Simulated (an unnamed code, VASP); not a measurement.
# One calculation of Mn, two programs

INCAR

```
ALGO = Normal
EDIFF = 1E-7
ENCUT = 520
GGA = RE
ISIF = 2
ISMEAR = -1
LASPH = True
LCHARG = True
LELF = True
LREAL = False
LVHAR = True
LWAVE = False
NBANDS = 20
NELM = 60
PREC = Accurate
SIGMA = 0.1
```

Contents of KPOINTS:

```
k-points
0
Gamma
  16 16 9
```

Contents of POSCAR:

```
Mn
1.0
   -1.3788793235      1.6775134591      1.2299342394
    1.6775134591     -1.3788793235      1.2299342394
    2.8108364286      2.8108364286     -0.6829852731
Mn
2
Direct
    0.0416895037      0.9583104963      0.0000000000
    0.7083104963      0.2916895037      0.5000000000
```

Input for the unnamed code:

```yaml
crystal:
  lattice:
    - [-1.3788793235, 1.6775134591, 1.2299342394]
    - [1.6775134591, -1.3788793235, 1.2299342394]
    - [2.8108364286, 2.8108364286, -0.6829852731]
  atoms:
    - { symbol: Mn, position: [0.0416895037, 0.9583104963, 0.0] }
    - { symbol: Mn, position: [0.7083104963, 0.2916895037, 0.5] }
hamiltonian:
  xc: revpbe
  pseudopotentials:
    kind: paw
    paw:
      Mn: "pseudopotentials/Mn.paw"
basis:
  ecutwfc: 420
  fft_grid_basis: typed
kpoints:
  mp_grid: { grid: [16, 16, 9], shift: [0, 0, 0] }
magnetization:
  spin_polarized: false
scf:
  occupations: { method: fermi_dirac, width: 0.1 }
  lower_state_search: "off"
output:
  stress: true
  write_density: true
  write_potential: true
  elf: true
  volumetric_format: npy
```

Alike in both runs: task single point; functional revPBE; k mesh 16 × 16 × 9; occupations fermi-dirac, width 0.1 eV; no spin polarisation.

|  | VASP | unnamed code |
| --- | --- | --- |
| version | VASP 6.6.1 | unnamed code |
| potentials or method | VASP PAW PBE potentials, release 64 (Mn_pv) | plane waves (420 eV) with PAW, scalar-relativistic |
| plane-wave cutoff (eV) | 520 | 420 |
| valence electrons in the cell | 26 | 30 |

```tsv
	VASP	unnamed code	unnamed code less VASP
pressure (GPa)	0.0	0.0	-0.01
```

VASP's potentials were made for PBE, not for revPBE. With one functional, cell and mesh, what is left measures potentials, basis and numerics. VASP's potentials hold 26 valence electrons a cell and the unnamed code's 30, so a difference there can come from the potentials and not from the codes.
